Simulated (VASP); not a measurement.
# Cu12O in VASP: relaxation of the atoms with LDA

Aim: the relaxation of the atoms of Cu12O with LDA.

All numbers are computed with VASP 6.6.1; they aren't measurements. Logs are shortened: lines on timing, memory, paths and dates and some standing lists are left out, and cuts for length are marked.

**1. The cell of the first run**

The cell holds a slab with vacuum, 13 atoms: a = 5.105 Å, b = 5.105 Å, c = 17.168 Å, α = 90.00°, β = 90.00°, γ = 60.00°.

**2. Relaxation of the atoms, LDA**

INCAR

```
ALGO = Normal
EDIFF = 1E-6
EDIFFG = -0.03
ENCUT = 520
IBRION = 2
ISIF = 2
ISMEAR = 0
KPAR = 4
LASPH = T
LCHARG = F
LREAL = F
LWAVE = F
NELM = 100
NSW = 80
PREC = Accurate
SIGMA = 0.15
```

KPOINTS

```
k-points
0
Gamma
  4 4 1
```

POSCAR

```
Cu12O
1.0
    5.1053110000      0.0000000000      0.0000000000
    2.5526550000      4.4213290000      0.0000000000
    0.0000000000      0.0000000000     17.1684690000
Cu O
12 1
Selective dynamics
Direct
    0.1666667000      0.1666667000      0.0582463000  F F F
    0.6666667000      0.1666667000      0.0582463000  F F F
    0.1666667000      0.6666667000      0.0582463000  F F F
    0.6666667000      0.6666667000      0.0582463000  F F F
   -0.1666667000      0.3333333000      0.1796453000  T T T
    0.3333333000      0.3333333000      0.1796453000  T T T
   -0.1666667000      0.8333333000      0.1796453000  T T T
    0.3333333000      0.8333333000      0.1796453000  T T T
    0.0000000000      0.0000000000      0.3010443000  T T T
    0.5000000000      0.0000000000      0.3010443000  T T T
    0.0000000000      0.5000000000      0.3010443000  T T T
    0.5000000000      0.5000000000      0.3010443000  T T T
    0.8358964000      0.3519855000      0.3878313000  T T T
```

Potentials or basis: VASP PAW LDA potentials, release 64 (Cu, O).

Command:

```bash
> cat potpaw_LDA.64/Cu/POTCAR potpaw_LDA.64/O/POTCAR > POTCAR
> mpirun -np 4 vasp_std > vasp.out
```

OUTCAR:

```text
EDIFF = 1E-6
   EDIFFG = -0.03
   ENCUT = 520
   IBRION = 2
   ISIF = 2
   ISMEAR = 0
   LASPH = T
   LREAL = F
   NELM = 100
   NSW = 80
   PREC = Accurate

 ion  position               nearest neighbor table
   1  0.167  0.167  0.058-   3 2.55   3 2.55   2 2.55   2 2.55   6 2.55   4 2.55   4 2.55   8 2.55
                             5 2.55
   2  0.667  0.167  0.058-   4 2.55   4 2.55   1 2.55   1 2.55   5 2.55   3 2.55   3 2.55   7 2.55
                             6 2.55
   3  0.167  0.667  0.058-   1 2.55   1 2.55   4 2.55   4 2.55   8 2.55   2 2.55   2 2.55   6 2.55
                             7 2.55
   4  0.667  0.667  0.058-   2 2.55   2 2.55   3 2.55   3 2.55   7 2.55   1 2.55   1 2.55   5 2.55
                             8 2.55
   5  0.833  0.333  0.180-   7 2.55   7 2.55   6 2.55   6 2.55   2 2.55   8 2.55   8 2.55   9 2.55
                            12 2.55  11 2.55   4 2.55   1 2.55
   6  0.333  0.333  0.180-   8 2.55   8 2.55   5 2.55   5 2.55   1 2.55   7 2.55   7 2.55  10 2.55
                            11 2.55  12 2.55   3 2.55   2 2.55
   7  0.833  0.833  0.180-   5 2.55   5 2.55   8 2.55   8 2.55   4 2.55   6 2.55   6 2.55  11 2.55
                            10 2.55   9 2.55   2 2.55   3 2.55
   8  0.333  0.833  0.180-   6 2.55   6 2.55   7 2.55   7 2.55   3 2.55   5 2.55   5 2.55  12 2.55
                             9 2.55  10 2.55   1 2.55   4 2.55
   9  0.000  0.000  0.301-  13 2.16  11 2.55  11 2.55  10 2.55  10 2.55  12 2.55  12 2.55   5 2.55
                             8 2.55   7 2.55
  10  0.500  0.000  0.301-  12 2.55  12 2.55   9 2.55   9 2.55  11 2.55  11 2.55   6 2.55   7 2.55
                             8 2.55
  11  0.000  0.500  0.301-  13 2.03   9 2.55   9 2.55  12 2.55  12 2.55  10 2.55  10 2.55   7 2.55
                             6 2.55   5 2.55
  12  0.500  0.500  0.301-  13 2.11  10 2.55  10 2.55  11 2.55  11 2.55   9 2.55   9 2.55   8 2.55
                             5 2.55   6 2.55
  13  0.836  0.352  0.388-  11 2.03  12 2.11   9 2.16

  LATTYP: Found a hexagonal cell.
 ALAT       =     5.1053107325
 C/A-ratio  =     3.3628646520

  Lattice vectors:

 A1 = (  -2.5526550000,  -4.4213290000,   0.0000000000)
 A2 = (   5.1053110000,   0.0000000000,   0.0000000000)
 A3 = (   0.0000000000,   0.0000000000,  17.1684690000)

Analysis of symmetry for initial positions (statically):
=====================================================================
 Subroutine PRICEL returns:
 Original cell was already a primitive cell.

 Routine SETGRP: Setting up the symmetry group for a
 hexagonal supercell.

 Subroutine GETGRP returns: Found  1 space group operations
 (whereof  1 operations were pure point group operations)
 out of a pool of 24 trial point group operations.

The static configuration has the point symmetry C_1 .

Analysis of symmetry for dynamics (positions and initial velocities):
=====================================================================
 Subroutine PRICEL returns:
 Original cell was already a primitive cell.

 Routine SETGRP: Setting up the symmetry group for a
 hexagonal supercell.

 Subroutine GETGRP returns: Found  1 space group operations
 (whereof  1 operations were pure point group operations)
 out of a pool of 24 trial point group operations.

The dynamic configuration has the point symmetry C_1 .

Analysis of constrained symmetry for selective dynamics:
=====================================================================
 Subroutine PRICEL returns:
 Original cell was already a primitive cell.

 Routine SETGRP: Setting up the symmetry group for a
 hexagonal supercell.

 Subroutine GETGRP returns: Found  1 space group operations
 (whereof  1 operations were pure point group operations)
 out of a pool of 24 trial point group operations.

The constrained configuration has the point symmetry C_1 .

 Subroutine INISYM returns: Found  1 space group operations
 (whereof  1 operations are pure point group operations),
 and found     1 'primitive' translations

----------------------------------------------------------------------------------------

                                     Primitive cell

  volume of cell :     387.5311

  direct lattice vectors                    reciprocal lattice vectors
     5.105311000  0.000000000  0.000000000     0.195874453 -0.113088147  0.000000000
     2.552655000  4.421329000  0.000000000     0.000000000  0.226176337  0.000000000
     0.000000000  0.000000000 17.168469000     0.000000000  0.000000000  0.058246312

[... 65 lines left out ...]
  0.000000  0.250000  0.000000      2.000000
  0.500000  0.000000  0.000000      1.000000
  0.500000  0.500000  0.000000      1.000000
  0.000000  0.500000  0.000000      1.000000
  0.500000  0.250000  0.000000      2.000000
  0.250000  0.500000  0.000000      2.000000
 -0.250000  0.250000  0.000000      2.000000
   k-points           NKPTS =     10   k-points in BZ     NKDIM =     10   number of bands    NBANDS=     82
   number of dos      NEDOS =    301   number of ions     NIONS =     13
   total plane-waves  NPLWV = 204800
   dimension x,y,z NGX =    40 NGY =   40 NGZ =  128
   dimension x,y,z NGXF=    80 NGYF=   80 NGZF=  256
   ions per type =              12   1
   NGX,Y,Z   is equivalent  to a cutoff of  13.03, 13.03, 12.39 a.u.
   NGXF,Y,Z  is equivalent  to a cutoff of  26.05, 26.05, 24.79 a.u.
 SYSTEM =  unknown system
   PREC   = accura    normal or accurate (medium, high low for compatibility)
   ISTART =      0    job   : 0-new  1-cont  2-samecut
   ICHARG =      2    charge: 1-file 2-atom 10-const
   ISPIN  =      1    spin polarized calculation?
   LNONCOLLINEAR =      F non collinear calculations
   LSORBIT =      F    spin-orbit coupling
   LASPH  =      T    aspherical Exc in radial PAW
   ENCUT  =  520.0 eV  38.22 Ry    6.18 a.u.   9.49  9.49 31.92*2*pi/ulx,y,z
   NELM   =    100;   NELMIN=  2; NELMDL= -5     # of ELM steps
   EDIFF  = 0.1E-05   stopping-criterion for ELM
   LREAL  =      F    real-space projection
   EDIFFG = -.3E-01   stopping-criterion for IOM
   NSW    =     80    number of steps for IOM
   IBRION =      2    ionic relax: 0-MD 1-quasi-New 2-CG
   NFREE  =      1    steps in history (QN), initial steepest desc. (CG)
   ISIF   =      2    stress and relaxation
   ISYM   =      2    0-nonsym 1-usesym 2-fastsym
   POTIM  = 0.5000    time-step for ionic-motion
   TEBEG  =    0.0;   TEEND  =   0.0 temperature during run
   PSTRESS=    0.0 pullay stress
   NELECT =     138.0000    total number of electrons
   NUPDOWN=      -1.0000    fix difference up-down
   EMIN   =  10.00;   EMAX   =-10.00  energy-range for DOS
   EFERMI =   0.00;   METHOD = LEGACY
   ISMEAR =     0;   SIGMA  =   0.15  broadening in eV -4-tet -1-fermi 0-gaus
   EFERMI_NEDOS =   21; number of points for ismear=-14 and -15
   IALGO  =     38    algorithm
   IMIX   =      4    mixing-type and parameters
     AMIX     =   0.40;   BMIX     =  1.00
     AMIX_MAG =   1.60;   BMIX_MAG =  1.00
  volume/ion in A,a.u.               =      29.81       201.17
  Fermi-wavevector in a.u.,A,eV,Ry     =   1.160377  2.192794 18.319891  1.346474
  Thomas-Fermi vector in A             =   2.296960
   LORBIT       =      0    0 simple, 1 ext, 2 COOP (PROOUT), +10 PAW based schemes
   GGA     = CA    functional components
   LHFCALC =     F    Hartree Fock is set to
   AEXX    =    0.0000 exact exchange contribution
   IVDW    =     0    specifies the selected vdW correction
   LEPSILON=     F    determine dielectric tensor
   LRPA    =     F    only Hartree local field effects (RPA)
 conjugate gradient relaxation of ions
 non-spin polarized calculation
 Gauss-broadening in eV      SIGMA  =   0.15
  energy-cutoff  :      520.00
  volume of cell :      387.53
 maximum number of plane-waves:     10467
 NGX is ok and might be reduce to    40

--------------------------------------- Ionic step        1  -------------------------------------------

 number of electron     138.0000037 magnetization

 Free energy of the ion-electron system (eV)
  ---------------------------------------------------
  ext. energy  EPLUGINS =         0.00000000
  ---------------------------------------------------
  free energy    TOTEN  =       -57.43677929 eV

  energy without entropy =      -57.30840458  energy(sigma->0) =      -57.37259194

------------------------ aborting loop because EDIFF is reached ----------------------------------------

  FORCE on cell =-STRESS in cart. coord.  units (eV):
  Direction    XX          YY          ZZ          XY          YZ          ZX
  --------------------------------------------------------------------------------------
  -------------------------------------------------------------------------------------
  Total      -15.3038027    -15.4974945    -13.1236653      0.0787502     -0.1182982     -0.1315206
  in kB      -63.2708015    -64.0715851    -54.2574183      0.3255785     -0.4890827     -0.5437481
  external PRESSURE =     -60.5332683 kB  Pullay stress =       0.0000000 kB
[... 122 lines left out ...]
  FREE ENERGIE OF THE ION-ELECTRON SYSTEM (eV)
  ---------------------------------------------------
  free  energy   TOTEN  =       -58.0899379248 eV

  energy  without entropy=      -57.9659182888  energy(sigma->0) =      -58.02792811

[... ionic steps 4 to 19 ...]

--------------------------------------- Ionic step       20  -------------------------------------------

 number of electron     137.9999974 magnetization

------------------------ aborting loop because EDIFF is reached ----------------------------------------
[... 89 lines left out ...]
--------------------------------------- Ionic step       22  -------------------------------------------

 number of electron     137.9999975 magnetization

 Free energy of the ion-electron system (eV)
  ---------------------------------------------------
  ext. energy  EPLUGINS =         0.00000000
  ---------------------------------------------------
  free energy    TOTEN  =       -58.52644345 eV

  energy without entropy =      -58.41894649  energy(sigma->0) =      -58.47269497

 E-fermi :  -0.5621     XC(G=0):  -5.9072

 val. band max:       -0.5689388335   @ k =   0.0000   0.5000   0.0000
 cond. band min:      -0.5388035818   @ k =   0.0000   0.0000   0.0000
 fundamental gap:      0.0301352517
 Fermi energy:        -0.5620896832

 k-point     1 :       0.0000    0.0000    0.0000
  band No.  band energies     occupation
      1     -18.8986      2.00000
      2      -9.4576      2.00000
      3      -7.2652      2.00000
      4      -6.2734      2.00000
      5      -6.2721      2.00000
      6      -6.0957      2.00000
[... 829 lines left out ...]
     80       5.2451      0.00000
     81       5.6444      0.00000
 [bands above 81 left out]

------------------------ aborting loop because EDIFF is reached ----------------------------------------

  FORCE on cell =-STRESS in cart. coord.  units (eV):
  Direction    XX          YY          ZZ          XY          YZ          ZX
  --------------------------------------------------------------------------------------
  -------------------------------------------------------------------------------------
  Total       -8.6711418     -8.5713079     -0.2374325     -0.0365664     -0.0742490     -0.0537648
  in kB      -35.8492659    -35.4365208     -0.9816216     -0.1511773     -0.3069691     -0.2222809
  external PRESSURE =     -24.0891361 kB  Pullay stress =       0.0000000 kB
[... 28 lines left out ...]
  FREE ENERGIE OF THE ION-ELECTRON SYSTEM (eV)
  ---------------------------------------------------
  free  energy   TOTEN  =       -58.5264434476 eV

  energy  without entropy=      -58.4189464922  energy(sigma->0) =      -58.47269497

 reached required accuracy - stopping structural energy minimisation
```

It took 58 min on 4 MPI ranks of Intel Xeon Platinum 8488C (Sapphire Rapids), shared host; peak memory 0.52 GiB.

Results:

- Free energy: -58.5264 eV
- Energy gained by relaxing: 83.8 meV/atom
- Ionic steps: 22
- Band gap on the k mesh: zero (bands 69 and 70 overlap by 0.06 eV)

Step by step:
| step | energy change (eV) | largest force on free atoms (eV/Å) | pressure (GPa) |
| --- | --- | --- | --- |
| 1 | 0.0000 | 3.6295 | -6.05 |
| 2 | -0.5811 | 1.8273 | -5.27 |
| 3 | -0.6532 | 1.5703 | -4.68 |
| 4 | -0.8257 | 0.7692 | -4.45 |
| 5 | -0.8676 | 0.8461 | -4.14 |
| 6 | -0.9170 | 0.6117 | -4.18 |
| 7 | -0.9171 | 0.5841 | -4.18 |
| 8 | -0.9586 | 0.3671 | -3.86 |
| 9 | -0.9673 | 0.7188 | -3.64 |
| 10 | -0.9991 | 0.6274 | -3.46 |
| 11 | -1.0580 | 0.4058 | -2.87 |
| 12 | -0.9776 | 1.3637 | -1.38 |
| 13 | -1.0646 | 0.5455 | -2.60 |
| 14 | -1.0809 | 0.3140 | -2.56 |
| 15 | -1.0821 | 0.2229 | -2.61 |
| 16 | -1.0867 | 0.1084 | -2.52 |
| 17 | -1.0879 | 0.1102 | -2.44 |
| 18 | -1.0891 | 0.0515 | -2.40 |
| 19 | -1.0892 | 0.0552 | -2.40 |
| 20 | -1.0895 | 0.0478 | -2.42 |
| 21 | -1.0895 | 0.0415 | -2.40 |
| 22 | -1.0897 | 0.0205 | -2.41 |

Final structure:
```
CELL_PARAMETERS angstrom
5.10531 0.00000 0.00000
2.55266 4.42133 0.00000
0.00000 0.00000 17.16847
ATOMIC_POSITIONS crystal
Cu 0.16667 0.16667 0.05825
Cu 0.66667 0.16667 0.05825
Cu 0.16667 0.66667 0.05825
Cu 0.66667 0.66667 0.05825
Cu 0.83351 0.33461 0.17203
Cu 0.33178 0.33805 0.17319
Cu 0.83683 0.83293 0.17322
Cu 0.33204 0.83307 0.17321
Cu 0.00660 0.99002 0.29107
Cu 0.50033 0.00261 0.28384
Cu 0.00619 0.50833 0.29123
Cu 0.48804 0.50864 0.29112
O 0.83348 0.33518 0.35206
```

Caveat: there is no dipole correction, which matters where the two faces differ. With open d or f shells a metallic result of LDA can be an artefact of self-interaction; +U or a hybrid may open a gap.

The gap in the log of VASP goes by the Fermi energy; the results here count the filled bands.